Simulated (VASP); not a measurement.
# TaSi2 (P6_422) in VASP: single point with LDA

Aim: the single point of TaSi2 with LDA.

Program: VASP 6.6.1. These are calculated values, not measurements. Logs are shortened: lines on timing, memory, paths and dates and some standing lists are left out, and cuts for length are marked.

## Step 1: The cell of the first run

The structure is hexagonal, space group P6_422 (No. 181). Conventional cell: a = 4.730 Å, b = 4.730 Å, c = 6.525 Å, α = 90.00°, β = 90.00°, γ = 120.00°. Within 3.4 Å of Ta (site symmetry 222) lie 10 Si at 2.58 to 2.79 Å and 4 Ta at 3.21 Å. Si (site symmetry 2) has 9 Si at 2.54 to 3.29 Å and 5 Ta at 2.58 to 2.79 Å within 3.4 Å.

## Step 2: Single point, LDA

Input file INCAR:

```
PREC = Accurate ; ENCUT = 520
EDIFF = 1E-6 ; ISMEAR = -1
SIGMA = 0.15 ; LREAL = F
LASPH = T ; NELM = 60
ALGO = Normal ; ISIF = 2
LWAVE = F ; LCHARG = T
LELF = T ; LVHAR = T
NBANDS = 38
```

Input file KPOINTS:

```
Automatic mesh
0
Gamma
  12 12 6
```

Input file POSCAR:

```
TaSi2
1.0
    4.7300777262      0.0000000000      0.0000000000
   -2.3650388631      4.0963674728      0.0000000000
    0.0000000000      0.0000000000      6.5251732889
Ta Si
3 6
Direct
    0.5000000000      0.0000000000      0.0000000000
    0.5000000000      0.5000000000      0.6666666667
    0.0000000000      0.5000000000      0.3333333333
    0.1598341593      0.3196683186      0.0000000000
    0.8401658407      0.1598341593      0.6666666667
    0.6803316814      0.8401658407      0.3333333333
    0.8401658407      0.6803316814      0.0000000000
    0.1598341593      0.8401658407      0.6666666667
    0.3196683186      0.1598341593      0.3333333333
```

Potentials or basis: VASP PAW LDA potentials, release 64 (Ta_pv, Si).

Run with:

```console
$ cat potpaw_LDA.64/Ta_pv/POTCAR potpaw_LDA.64/Si/POTCAR > POTCAR
$ mpirun -np 1 vasp_std > vasp.out
```

OUTCAR:

```text
PREC = Accurate
   ENCUT = 520
   EDIFF = 1E-6
   ISMEAR = -1
   LREAL = F
   LASPH = T
   NELM = 60
   ISIF = 2

 ion  position               nearest neighbor table
   1  0.500  0.000  0.000-   6 2.58   9 2.58   8 2.58   5 2.58   4 2.70   7 2.70   7 2.70   4 2.70
                             4 2.79   7 2.79   2 3.21   2 3.21   3 3.21   3 3.21
   2  0.500  0.500  0.667-   4 2.58   7 2.58   6 2.58   9 2.58   8 2.70   5 2.70   8 2.70   5 2.70
                             8 2.79   5 2.79   1 3.21   1 3.21   3 3.21   3 3.21
   3  0.000  0.500  0.333-   4 2.58   7 2.58   5 2.58   8 2.58   6 2.70   9 2.70   9 2.70   6 2.70
                             6 2.79   9 2.79   1 3.21   1 3.21   2 3.21   2 3.21
   4  0.160  0.320  0.000-   5 2.54   9 2.54   3 2.58   2 2.58   7 2.62   1 2.70   1 2.70   1 2.79
                             7 2.79   7 2.79   8 3.14   6 3.14
   5  0.840  0.160  0.667-   4 2.54   6 2.54   1 2.58   3 2.58   8 2.62   2 2.70   2 2.70   2 2.79
                             8 2.79   8 2.79   7 3.14   9 3.14
   6  0.680  0.840  0.333-   7 2.54   5 2.54   1 2.58   2 2.58   9 2.62   3 2.70   3 2.70   3 2.79
                             9 2.79   9 2.79   4 3.14   8 3.14
   7  0.840  0.680  0.000-   8 2.54   6 2.54   3 2.58   2 2.58   4 2.62   1 2.70   1 2.70   1 2.79
                             4 2.79   4 2.79   5 3.14   9 3.14
   8  0.160  0.840  0.667-   7 2.54   9 2.54   1 2.58   3 2.58   5 2.62   2 2.70   2 2.70   2 2.79
                             5 2.79   5 2.79   4 3.14   6 3.14
   9  0.320  0.160  0.333-   4 2.54   8 2.54   1 2.58   2 2.58   6 2.62   3 2.70   3 2.70   3 2.79
                             6 2.79   6 2.79   7 3.14   5 3.14

  LATTYP: Found a hexagonal cell.
 ALAT       =     4.7300777262
 C/A-ratio  =     1.3795065677

  Lattice vectors:

 A1 = (   4.7300777262,   0.0000000000,   0.0000000000)
 A2 = (  -2.3650388631,   4.0963674728,   0.0000000000)
 A3 = (   0.0000000000,   0.0000000000,   6.5251732889)

Analysis of symmetry for initial positions (statically):
=====================================================================
 Subroutine PRICEL returns:
 Original cell was already a primitive cell.

 Routine SETGRP: Setting up the symmetry group for a
 hexagonal supercell.

 Subroutine GETGRP returns: Found 12 space group operations
 (whereof  4 operations were pure point group operations)
 out of a pool of 24 trial point group operations.

The static configuration has the point symmetry D_2 .
 The point group associated with its full space group is D_6 .

Analysis of symmetry for dynamics (positions and initial velocities):
=====================================================================
 Subroutine PRICEL returns:
 Original cell was already a primitive cell.

 Routine SETGRP: Setting up the symmetry group for a
 hexagonal supercell.

 Subroutine GETGRP returns: Found 12 space group operations
 (whereof  4 operations were pure point group operations)
 out of a pool of 24 trial point group operations.

The dynamic configuration has the point symmetry D_2 .
 The point group associated with its full space group is D_6 .

 Subroutine INISYM returns: Found 12 space group operations
 (whereof  4 operations are pure point group operations),
 and found     1 'primitive' translations

----------------------------------------------------------------------------------------

                                     Primitive cell

  volume of cell :     126.4326

  direct lattice vectors                    reciprocal lattice vectors
     4.730077726  0.000000000  0.000000000     0.211413016  0.122059362  0.000000000
    -2.365038863  4.096367473  0.000000000     0.000000000  0.244118724  0.000000000
     0.000000000  0.000000000  6.525173289     0.000000000  0.000000000  0.153252635

  length of vectors
     4.730077726  4.730077726  6.525173289     0.244118724  0.244118724  0.153252635

  position of ions in fractional coordinates (direct lattice)
     0.500000000  0.000000000  0.000000000
     0.500000000  0.500000000  0.666666667
     0.000000000  0.500000000  0.333333333
     0.159834159  0.319668319  0.000000000
     0.840165841  0.159834159  0.666666667
     0.680331681  0.840165841  0.333333333
     0.840165841  0.680331681  0.000000000
     0.159834159  0.840165841  0.666666667
     0.319668319  0.159834159  0.333333333

  ion indices of the primitive-cell ions
   primitive index   ion index
                 1           1
                 2           2
                 3           3
                 4           4
                 5           5
                 6           6
                 7           7
                 8           8
                 9           9

----------------------------------------------------------------------------------------

 KPOINTS: Automatic mesh

Automatic generation of k-mesh.
 Grid dimensions read from file:
 generate k-points for:   12   12    6

 Generating k-lattice:

  Cartesian coordinates                     Fractional coordinates (reciprocal lattice)
     0.017617751  0.010171613  0.000000000     0.083333333  0.000000000  0.000000000
     0.000000000  0.020343227  0.000000000     0.000000000  0.083333333  0.000000000
     0.000000000  0.000000000  0.025542106     0.000000000  0.000000000  0.166666667

  Length of vectors
     0.020343227  0.020343227  0.025542106

  Shift w.r.t. Gamma in fractional coordinates (k-lattice)
     0.000000000  0.000000000  0.000000000

 Subroutine IBZKPT returns following result:
 ===========================================

 Found     76 irreducible k-points:

 Following reciprocal coordinates:
            Coordinates               Weight
  0.000000  0.000000  0.000000      1.000000
  0.083333  0.000000  0.000000      6.000000
  0.166667 -0.000000  0.000000      6.000000
  0.250000  0.000000  0.000000      6.000000
  0.333333  0.000000  0.000000      6.000000
  0.416667  0.000000  0.000000      6.000000
[... 16 lines left out ...]
  0.250000  0.000000  0.166667     12.000000
  0.333333  0.000000  0.166667     12.000000
 [... further k-points ...]
   k-points           NKPTS =     76   k-points in BZ     NKDIM =     76   number of bands    NBANDS=     38
   number of dos      NEDOS =    301   number of ions     NIONS =      9
   total plane-waves  NPLWV =  64800
   dimension x,y,z NGX =    36 NGY =   36 NGZ =   50
   dimension x,y,z NGXF=    72 NGYF=   72 NGZF=  100
   ions per type =               3   6
   NGX,Y,Z   is equivalent  to a cutoff of  12.65, 12.65, 12.74 a.u.
   NGXF,Y,Z  is equivalent  to a cutoff of  25.31, 25.31, 25.48 a.u.
 SYSTEM =  unknown system
   PREC   = accura    normal or accurate (medium, high low for compatibility)
   ISTART =      0    job   : 0-new  1-cont  2-samecut
   ICHARG =      2    charge: 1-file 2-atom 10-const
   ISPIN  =      1    spin polarized calculation?
   LNONCOLLINEAR =      F non collinear calculations
   LSORBIT =      F    spin-orbit coupling
   LASPH  =      T    aspherical Exc in radial PAW
   ENCUT  =  520.0 eV  38.22 Ry    6.18 a.u.   8.79  8.79 12.13*2*pi/ulx,y,z
   NELM   =     60;   NELMIN=  2; NELMDL= -5     # of ELM steps
   EDIFF  = 0.1E-05   stopping-criterion for ELM
   LREAL  =      F    real-space projection
   EDIFFG = 0.1E-04   stopping-criterion for IOM
   NSW    =      0    number of steps for IOM
   IBRION =     -1    ionic relax: 0-MD 1-quasi-New 2-CG
   NFREE  =      0    steps in history (QN), initial steepest desc. (CG)
   ISIF   =      2    stress and relaxation
   ISYM   =      2    0-nonsym 1-usesym 2-fastsym
   POTIM  = 0.5000    time-step for ionic-motion
   TEBEG  =    0.0;   TEEND  =   0.0 temperature during run
   PSTRESS=    0.0 pullay stress
   NELECT =      57.0000    total number of electrons
   NUPDOWN=      -1.0000    fix difference up-down
   EMIN   =  10.00;   EMAX   =-10.00  energy-range for DOS
   EFERMI =   0.00;   METHOD = LEGACY
   ISMEAR =    -1;   SIGMA  =   0.15  broadening in eV -4-tet -1-fermi 0-gaus
   EFERMI_NEDOS =   21; number of points for ismear=-14 and -15
   IALGO  =     38    algorithm
   IMIX   =      4    mixing-type and parameters
     AMIX     =   0.40;   BMIX     =  1.00
     AMIX_MAG =   1.60;   BMIX_MAG =  1.00
  volume/ion in A,a.u.               =      14.05        94.80
  Fermi-wavevector in a.u.,A,eV,Ry     =   1.255298  2.372169 21.439681  1.575772
  Thomas-Fermi vector in A             =   2.389061
   LORBIT       =      0    0 simple, 1 ext, 2 COOP (PROOUT), +10 PAW based schemes
   GGA     = CA    functional components
   LHFCALC =     F    Hartree Fock is set to
   AEXX    =    0.0000 exact exchange contribution
   IVDW    =     0    specifies the selected vdW correction
   LEPSILON=     F    determine dielectric tensor
   LRPA    =     F    only Hartree local field effects (RPA)
 non-spin polarized calculation
  energy-cutoff  :      520.00
  volume of cell :      126.43
 maximum number of plane-waves:      3426
 NGX is ok and might be reduce to    36

 number of electron      56.9999995 magnetization

 Free energy of the ion-electron system (eV)
  ---------------------------------------------------
  ext. energy  EPLUGINS =         0.00000000
  ---------------------------------------------------
  free energy    TOTEN  =       -79.45951707 eV

  energy without entropy =      -79.25150587  energy(sigma->0) =      -79.35551147

 E-fermi :   9.6217     XC(G=0): -12.3247

 val. band max:        9.6145652261   @ k =   0.3333   0.0833   0.3333
 cond. band min:       9.6404019297   @ k =   0.5000   0.0000   0.0000
 fundamental gap:      0.0258367037
 Fermi energy:         9.6217056934

 k-point     1 :       0.0000    0.0000    0.0000
  band No.  band energies     occupation
      1     -24.4859      2.00000
      2     -24.4859      2.00000
      3     -24.4709      2.00000
      4     -24.4057      2.00000
      5     -24.4057      2.00000
      6     -24.3005      2.00000
[... 30 lines left out ...]
     37      13.6479      0.00000
     38      13.8156      0.00000

 k-point     2 :       0.0833    0.0000    0.0000
  band No.  band energies     occupation
      1     -24.4971      2.00000
      2     -24.4874      2.00000
      3     -24.4603      2.00000
      4     -24.4066      2.00000
      5     -24.4050      2.00000
      6     -24.3024      2.00000
[... 30 lines left out ...]
     37      13.5954      0.00000
     38      13.6468      0.00000

 k-point     3 :       0.1667   -0.0000    0.0000
  band No.  band energies     occupation
      1     -24.5123      2.00000
      2     -24.4913      2.00000
      3     -24.4473      2.00000
      4     -24.4091      2.00000
      5     -24.4026      2.00000
      6     -24.3053      2.00000
[... 30 lines left out ...]
     37      13.5023      0.00000
     38      13.6869      0.00000

 k-point     4 :       0.2500    0.0000    0.0000
  band No.  band energies     occupation
      1     -24.5254      2.00000
      2     -24.4964      2.00000
      3     -24.4385      2.00000
      4     -24.4125      2.00000
      5     -24.3983      2.00000
      6     -24.3070      2.00000
[... 30 lines left out ...]
     37      13.4462      0.00000
     38      13.8114      0.00000
[... 703 lines left out ...]
      4     -24.4112      2.00000
      5     -24.4011      2.00000
      6     -24.3183      2.00000
[... 30 lines left out ...]
     37      13.5331      0.00000
     38      13.8547      0.00000

 k-point    23 :       0.2500    0.0000    0.1667
  band No.  band energies     occupation
      1     -24.5261      2.00000
      2     -24.4989      2.00000
      3     -24.4317      2.00000
      4     -24.4163      2.00000
      5     -24.3926      2.00000
      6     -24.3215      2.00000
[... 30 lines left out ...]
     37      13.7316      0.00000
     38      13.8588      0.00000

 k-point    24 :       0.3333    0.0000    0.1667
  band No.  band energies     occupation
      1     -24.5315      2.00000
      2     -24.5073      2.00000
      3     -24.4304      2.00000
      4     -24.4215      2.00000
      5     -24.3849      2.00000
      6     -24.3226      2.00000
[... 30 lines left out ...]
     37      13.8293      0.00000
     38      14.0608      0.00000

 [... further k-points ...]
[... 5 lines left out ...]
  --------------------------------------------------------------------------------------
  -------------------------------------------------------------------------------------
  Total        0.5078356      0.5078356      0.5976547      0.0000000      0.0000000      0.0000000
  in kB        6.4353845      6.4353845      7.5735885      0.0000000      0.0000000      0.0000000
  external PRESSURE =       6.8147858 kB  Pullay stress =       0.0000000 kB

 VOLUME and BASIS-vectors are now :
 -----------------------------------------------------------------------------
  energy-cutoff  :      520.00
  volume of cell :      126.43
      direct lattice vectors                 reciprocal lattice vectors
     4.730077726  0.000000000  0.000000000     0.211413016  0.122059362  0.000000000
    -2.365038863  4.096367473  0.000000000     0.000000000  0.244118724  0.000000000
     0.000000000  0.000000000  6.525173289     0.000000000  0.000000000  0.153252635

 POSITION                                       TOTAL-FORCE (eV/Angst)
 -----------------------------------------------------------------------------------
      2.36504      0.00000      0.00000        -0.000000      0.000000      0.000000
      1.18252      2.04818      4.35012         0.000000      0.000000     -0.000000
     -1.18252      2.04818      2.17506        -0.000000     -0.000000     -0.000000
     -0.00000      1.30948      0.00000         0.000000     -0.006637      0.000000
      3.59604      0.65474      4.35012         0.005748     -0.003318      0.000000
      1.23100      3.44163      2.17506         0.005748      0.003318     -0.000000
      2.36504      2.78689      0.00000        -0.000000      0.006637      0.000000
     -1.23100      3.44163      4.35012        -0.005748      0.003318      0.000000
      1.13404      0.65474      2.17506        -0.005748     -0.003318      0.000000
 -----------------------------------------------------------------------------------
    total drift:                                0.000000     -0.000000      0.000000

  FREE ENERGIE OF THE ION-ELECTRON SYSTEM (eV)
  ---------------------------------------------------
  free  energy   TOTEN  =       -79.4595170659 eV

  energy  without entropy=      -79.2515058671  energy(sigma->0) =      -79.35551147
```

Run time: 5.4 min. Hardware: 1 thread of Intel Xeon 8481C, shared host; peak memory 0.4 GiB.

What came out:

| Property | Result |
| --- | --- |
| Free energy | -79.4595 eV |
| Pressure | 0.7 GPa |
| Largest force | 0.007 eV/Å |
| Band gap on the k mesh | zero (an odd number of electrons rules out a gap without spin polarisation) |

Forces on the atoms (eV/Å):
```
Ta   0.000  0.000  0.000
Ta   0.000  0.000  0.000
Ta   0.000  0.000  0.000
Si   0.000 -0.007  0.000
Si   0.006 -0.003  0.000
Si   0.006  0.003  0.000
Si   0.000  0.007  0.000
Si  -0.006  0.003  0.000
Si  -0.006 -0.003  0.000
```

Levels at points of the mesh, in eV from the Fermi level:
| k point | band 26 | band 27 | band 28 | band 29 | band 30 | band 31 | band 32 | band 33 |
| --- | --- | --- | --- | --- | --- | --- | --- | --- |
| (0.00, 0.00, 0.00) | -2.34 | -2.22 | -2.22 | -1.39 | 0.71 | 3.15 | 3.15 | 3.59 |
| (0.50, 0.00, 0.00) | -1.11 | -0.79 | -0.11 | 0.02 | 0.88 | 1.26 | 1.68 | 2.03 |
| (0.00, 0.00, 0.50) | -1.84 | -1.70 | -1.70 | 1.11 | 1.11 | 2.79 | 2.79 | 3.57 |
| (0.50, 0.00, 0.50) | -2.07 | -1.83 | -0.70 | -0.21 | 1.62 | 2.04 | 2.62 | 2.66 |

Caveat: spin-orbit coupling is left out, which moves the levels of the heavy elements; an odd number of electrons without spin polarisation forces a metal; a magnetic or distorted state may lie lower.

The gap in the log of VASP goes by the Fermi energy; the results here count the filled bands.